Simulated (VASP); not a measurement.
# SiS2 (I-42d) in VASP: further runs, part 2 of 2

VASP 6.6.1. The steps go on from the part before.

## 3. Single point, PBEsol

File INCAR:

```
SYSTEM = SiS2
PREC     = Accurate       ! precision mode
ENCUT    = 500            ! plane-wave cutoff, eV
EDIFF    = 1E-6           ! SCF threshold, eV
ISMEAR   = -1             ! smearing method
SIGMA    = 0.02           ! smearing width, eV
LREAL    = .FALSE.        ! projectors in reciprocal space
LASPH    = .TRUE.         ! aspherical terms in the spheres
NELM     = 120            ! most SCF steps
ALGO     = Normal         ! electronic algorithm
ISIF     = 2              ! what is computed and relaxed
LWAVE    = .FALSE.        ! write WAVECAR
LCHARG   = .TRUE.         ! write CHGCAR
GGA      = PS             ! functional
LELF     = .TRUE.         ! ELF
LVHAR    = .TRUE.       
NBANDS   = 25             ! bands
GGA_COMPAT= .FALSE.
```

File KPOINTS:

```
Automatic mesh
0
G
  6 6 6
  0 0 0
```

File POSCAR:

```
SiS2
1.0
   -2.7796146958      2.7796146958      4.3369798791
    2.7796146958     -2.7796146958      4.3369798791
    2.7796146958      2.7796146958     -4.3369798791
S Si
4 2
Direct
    0.6579888700      0.6250000000      0.5329888700
    0.3750000000      0.9079888700      0.0329888700
    0.8750000000      0.3420111300      0.9670111300
    0.0920111300      0.1250000000      0.4670111300
    0.0000000000      0.0000000000      0.0000000000
    0.7500000000      0.2500000000      0.5000000000
```

Potentials or basis: VASP PAW PBE potentials, release 64 (S, Si).

On the command line:

```sh
> cat potpaw_PBE.64/S/POTCAR potpaw_PBE.64/Si/POTCAR > POTCAR
> mpirun -np 1 vasp_std > vasp.out
```

OUTCAR:

```text
SYSTEM = SiS2
   PREC = Accurate
   ENCUT = 500
   EDIFF = 1E-6
   ISMEAR = -1
   LREAL = .FALSE.
   LASPH = .TRUE.
   NELM = 120
   ISIF = 2
   GGA = PS

 ion  position               nearest neighbor table
   1  0.658  0.625  0.533-   5 2.14   6 2.14
   2  0.375  0.908  0.033-   5 2.14   6 2.14
   3  0.875  0.342  0.967-   5 2.14   6 2.14
   4  0.092  0.125  0.467-   5 2.14   6 2.14
   5  0.000  0.000  0.000-   1 2.14   2 2.14   3 2.14   4 2.14
   6  0.750  0.250  0.500-   1 2.14   2 2.14   3 2.14   4 2.14

  LATTYP: Found a body centered tetragonal cell.
 ALAT       =     5.5592293916
 C/A-ratio  =     1.5602809575

  Lattice vectors:

 A1 = (  -2.7796146958,   2.7796146958,   4.3369798791)
 A2 = (   2.7796146958,  -2.7796146958,   4.3369798791)
 A3 = (   2.7796146958,   2.7796146958,  -4.3369798791)

Analysis of symmetry for initial positions (statically):
=====================================================================
 Subroutine PRICEL returns:
 Original cell was already a primitive cell.

[... 174 lines left out ...]
  ---------------------------------------------------
  free energy    TOTEN  =       -32.94310769 eV

  energy without entropy =      -32.94310769  energy(sigma->0) =      -32.94310769

 E-fermi :   3.0580     XC(G=0):  -8.9909

 val. band max:        2.6226387510   @ k =  -0.3333   0.3333   0.3333
 cond. band min:       5.7136341227   @ k =   0.0000   0.0000   0.0000
 fundamental gap:      3.0909953717
 Fermi energy:         3.0580275674

 k-point     1 :       0.0000    0.0000    0.0000
  band No.  band energies     occupation
      1     -11.5504      2.00000
      2      -9.1773      2.00000
      3      -9.1773      2.00000
      4      -8.6816      2.00000
      5      -5.7606      2.00000
      6      -2.2587      2.00000
[... 661 lines left out ...]
     24      10.0301      0.00000
     25      10.4673      0.00000

 [... further k-points ...]
[... 5 lines left out ...]
  --------------------------------------------------------------------------------------
  -------------------------------------------------------------------------------------
  Total        0.1797915      0.1797915     -0.3135731      0.0000000      0.0000000      0.0000000
  in kB        2.1491323      2.1491323     -3.7482871      0.0000000      0.0000000      0.0000000
  external PRESSURE =       0.1833258 kB  Pullay stress =       0.0000000 kB

 VOLUME and BASIS-vectors are now :
 -----------------------------------------------------------------------------
  energy-cutoff  :      500.00
  volume of cell :      134.03
      direct lattice vectors                 reciprocal lattice vectors
    -2.779614696  2.779614696  4.336979879     0.000000000  0.179881046  0.115287600
     2.779614696 -2.779614696  4.336979879     0.179881046  0.000000000  0.115287600
     2.779614696  2.779614696 -4.336979879     0.179881046  0.179881046  0.000000000

 POSITION                                       TOTAL-FORCE (eV/Angst)
 -----------------------------------------------------------------------------------
      1.38981      1.57320      3.25273        -0.000000     -0.169616      0.000000
      1.57320     -1.38981      5.42122        -0.169616      0.000000      0.000000
      1.20641      4.16942      1.08424         0.169616      0.000000     -0.000000
      1.38981      1.20641     -1.08424        -0.000000      0.169616     -0.000000
      0.00000      0.00000      0.00000        -0.000000     -0.000000      0.000000
     -0.00000      2.77961      2.16849         0.000000      0.000000     -0.000000
 -----------------------------------------------------------------------------------
    total drift:                               -0.000000     -0.000000     -0.000000

  FREE ENERGIE OF THE ION-ELECTRON SYSTEM (eV)
  ---------------------------------------------------
  free  energy   TOTEN  =       -32.9431076937 eV

  energy  without entropy=      -32.9431076937  energy(sigma->0) =      -32.94310769
```

OSZICAR:

```text
N       E                     dE             d eps       ncg     rms          rms(c)
DAV:   1     0.139362174126E+03    0.13936E+03   -0.12800E+04  1500   0.104E+03
DAV:   2    -0.224691118893E+02   -0.16183E+03   -0.15314E+03  2036   0.185E+02
DAV:   3    -0.334942946684E+02   -0.11025E+02   -0.10937E+02  1998   0.510E+01
DAV:   4    -0.336878649118E+02   -0.19357E+00   -0.19338E+00  1880   0.825E+00
DAV:   5    -0.336930323064E+02   -0.51674E-02   -0.51663E-02  2012   0.132E+00    0.168E+01
DAV:   6    -0.330544623567E+02    0.63857E+00   -0.86429E-01  1738   0.389E+00    0.106E+01
DAV:   7    -0.329509340216E+02    0.10353E+00   -0.48439E-01  1822   0.298E+00    0.221E+00
DAV:   8    -0.329431143668E+02    0.78197E-02   -0.59838E-02  1844   0.114E+00    0.804E-01
DAV:   9    -0.329431369564E+02   -0.22590E-04   -0.32892E-03  1959   0.321E-01    0.295E-01
DAV:  10    -0.329430687558E+02    0.68201E-04   -0.72599E-04  1828   0.130E-01    0.193E-01
DAV:  11    -0.329431027411E+02   -0.33985E-04   -0.90671E-05  1942   0.574E-02    0.251E-02
DAV:  12    -0.329431071802E+02   -0.44391E-05   -0.70548E-06  1944   0.151E-02    0.202E-02
DAV:  13    -0.329431076937E+02   -0.51356E-06   -0.15175E-06  1428   0.662E-03
   1 F= -.32943108E+02 E0= -.32943108E+02  d E =-.614001E-11
```

stdout:

```text
POSCAR found type information on POSCAR S Si
 POSCAR found :  2 types and       6 ions
 scaLAPACK will be used
 -----------------------------------------------------------------------------
|                                                                             |
|                                                                             |
|     You enforced a specific xc type in the INCAR file but a different       |
|     I HOPE YOU KNOW WHAT YOU ARE DOING!                                     |
|                                                                             |
 -----------------------------------------------------------------------------

 LDA part: xc-table for (Slater+PW92), standard interpolation
 POSCAR, INCAR and KPOINTS ok, starting setup
 FFT: planning ... GRIDC
 FFT: planning ... GRID_SOFT
 FFT: planning ... GRID
 WAVECAR not read
 entering main loop
```

It took 3.7 min on 1 thread of Intel Xeon 8259CL, shared host; peak memory 0.33 GiB.

What came out:

* Free energy: -32.9431 eV
* Pressure: 0.0 GPa
* Largest force: 0.170 eV/Å
* Band gap on the k mesh: 3.09 eV (least direct gap 3.23 eV)

Forces on the atoms (eV/Å):
```
S    0.000 -0.170  0.000
S   -0.170  0.000  0.000
S    0.170  0.000  0.000
S    0.000  0.170  0.000
Si   0.000  0.000  0.000
Si   0.000  0.000  0.000
```

Stress tensor (GPa, compression positive):
```
 0.21  0.00  0.00
 0.00  0.21  0.00
 0.00  0.00 -0.37
```

Caveat: the PAW data sets were made with another functional, which shifts forces and pressure a little. A k mesh can miss the band edges.

## 4. Single point, LDA

File INCAR:

```
PREC = Accurate ; ENCUT = 500
EDIFF = 1E-6 ; ISMEAR = 0
SIGMA = 0.01 ; LREAL = False
LASPH = True ; NELM = 120
ALGO = Normal ; ISIF = 2
LWAVE = False ; LCHARG = True
LELF = True ; LVHAR = True
NBANDS = 25 ; GGA_COMPAT = False
```

File KPOINTS:

```
regular mesh
0
Gamma
  6 6 6
```

POSCAR is that of step 3.

Potentials or basis: VASP PAW LDA potentials, release 64 (S, Si).

On the command line:

```sh
> cat potpaw_LDA.64/S/POTCAR potpaw_LDA.64/Si/POTCAR > POTCAR
> mpirun -np 1 vasp_std > vasp.out
```

Wall time 3.1 min (1 thread of Intel Xeon 8259CL, shared host); peak memory 0.28 GiB.

It converged, with:

| Item | Value |
| --- | --- |
| Free energy | -34.4748 eV |
| Pressure | -1.8 GPa |
| Largest force | 0.036 eV/Å |
| Band gap on the k mesh | 3.01 eV (least direct gap 3.16 eV) |

Forces on the atoms (eV/Å):
```
S    0.000 -0.036  0.000
S   -0.036  0.000  0.000
S    0.036  0.000  0.000
S    0.000  0.036  0.000
Si   0.000  0.000  0.000
Si   0.000  0.000  0.000
```

Stress tensor (GPa, compression positive):
```
-1.71  0.00  0.00
 0.00 -1.71  0.00
 0.00  0.00 -2.06
```

Levels at points of the mesh, in eV from the valence-band top:
```tsv
k point	band 12	band 13	band 14	band 15	band 16	band 17	band 18	band 19	band 20	band 21
(0.00, 0.00, 0.00)	-1.37	-1.37	-0.51	-0.51	-0.15	3.01	4.01	4.25	5.55	5.55
(0.50, 0.00, 0.00)	-2.20	-1.04	-0.97	-0.32	-0.24	3.65	4.35	4.48	4.83	6.00
(0.50, 0.50, 0.00)	-1.84	-0.76	-0.76	-0.23	-0.23	3.68	3.68	4.56	4.56	5.21
(0.50, 0.50, 0.50)	-1.94	-1.87	-1.87	-0.17	-0.17	3.40	3.40	3.52	3.52	5.86
```

## 5. Single point, r2SCAN

POSCAR is that of step 4.

File INCAR.step1:

```
SYSTEM = SiS2
PREC = Accurate ; ENCUT = 550
ISMEAR = 0 ; SIGMA = 0.01
LREAL = .False. ; LASPH = .True.
NELM = 120 ; NBANDS = 25
GGA = PE ; ALGO = Normal
EDIFF = 1E-5 ; LWAVE = .True.
LCHARG = .False. ; GGA_COMPAT = .False.
```

File INCAR.step2:

```
SYSTEM = SiS2
PREC = Accurate ; ENCUT = 550
EDIFF = 1E-6 ; ISMEAR = 0
SIGMA = 0.01 ; LREAL = .False.
LASPH = .True. ; NELM = 120
ALGO = Normal ; ISIF = 2
LWAVE = .False. ; LCHARG = .False.
METAGGA = R2SCAN ; LMIXTAU = .True.
NBANDS = 25 ; ISTART = 1
GGA_COMPAT = .False.
```

File KPOINTS:

```
Automatic mesh
0
Gamma
  6 6 6
  0 0 0
```

Potentials or basis: VASP PAW PBE potentials, release 64 (S, Si).

On the command line:

```sh
> cat potpaw_PBE.64/S/POTCAR potpaw_PBE.64/Si/POTCAR > POTCAR
> cp INCAR.step1 INCAR
> mpirun -np 1 vasp_std > vasp.out
> cp INCAR.step2 INCAR
> mpirun -np 1 vasp_std > vasp.out
```

Run time: 16 min. Hardware: 1 thread of Intel Xeon 8259CL, shared host; peak memory 0.4 GiB.

The run converged. Its results:

| Property | Result |
| --- | --- |
| Free energy | -54.0602 eV |
| Pressure | 0.0 GPa |
| Band gap on the k mesh | 3.57 eV (least direct gap 3.72 eV) |

Forces in eV/Å, atoms in the order of the input:
```
S    0.000 -0.002  0.000
S   -0.002  0.000  0.000
S    0.002  0.000  0.000
S    0.000  0.002  0.000
Si   0.000  0.000  0.000
Si   0.000  0.000  0.000
```

Levels at points of the mesh, in eV from the valence-band top:
| k point | band 12 | band 13 | band 14 | band 15 | band 16 | band 17 | band 18 | band 19 | band 20 | band 21 |
| --- | --- | --- | --- | --- | --- | --- | --- | --- | --- | --- |
| (0.00, 0.00, 0.00) | -1.37 | -1.37 | -0.50 | -0.50 | -0.16 | 3.57 | 4.85 | 4.86 | 6.15 | 6.15 |
| (0.50, 0.00, 0.00) | -2.22 | -1.03 | -0.96 | -0.30 | -0.23 | 4.24 | 4.96 | 5.05 | 5.45 | 6.67 |
| (0.50, 0.50, 0.00) | -1.86 | -0.75 | -0.75 | -0.23 | -0.23 | 4.28 | 4.28 | 5.20 | 5.20 | 5.83 |
| (0.50, 0.50, 0.50) | -1.95 | -1.88 | -1.88 | -0.17 | -0.17 | 3.99 | 3.99 | 4.13 | 4.13 | 6.53 |

Caveat: the PAW data sets were made with another functional, which shifts forces and pressure a little.

## 6. Summary

| level | potentials or basis | k mesh | cutoff (eV) | smearing | gap on the mesh (eV) | pressure (GPa) | largest force (eV/Å) |
| --- | --- | --- | --- | --- | --- | --- | --- |
| PBEsol | VASP PAW PBE potentials, release 64 (S, Si) | 4 × 4 × 4 | 500 | gaussian 0.01 eV | 3.23 | 0.0 | 0.17 |
| PBEsol | VASP PAW PBE potentials, release 64 (S, Si) | 6 × 6 × 6 | 500 | fermi-dirac 0.02 eV | 3.09 | 0.0 | 0.17 |
| LDA | VASP PAW LDA potentials, release 64 (S, Si) | 6 × 6 × 6 | 500 | gaussian 0.01 eV | 3.01 | -1.8 | 0.04 |
| r2SCAN | VASP PAW PBE potentials, release 64 (S, Si) | 6 × 6 × 6 | 550 | gaussian 0.01 eV | 3.57 | 0.0 | - |

Alike in all rows: task single point; no spin polarisation; cell as given.

Caveats: the PAW data sets were made with another functional, which shifts forces and pressure a little (at least some runs).

Total energies depend on the potentials used, so only differences within one code and one set of settings carry meaning.
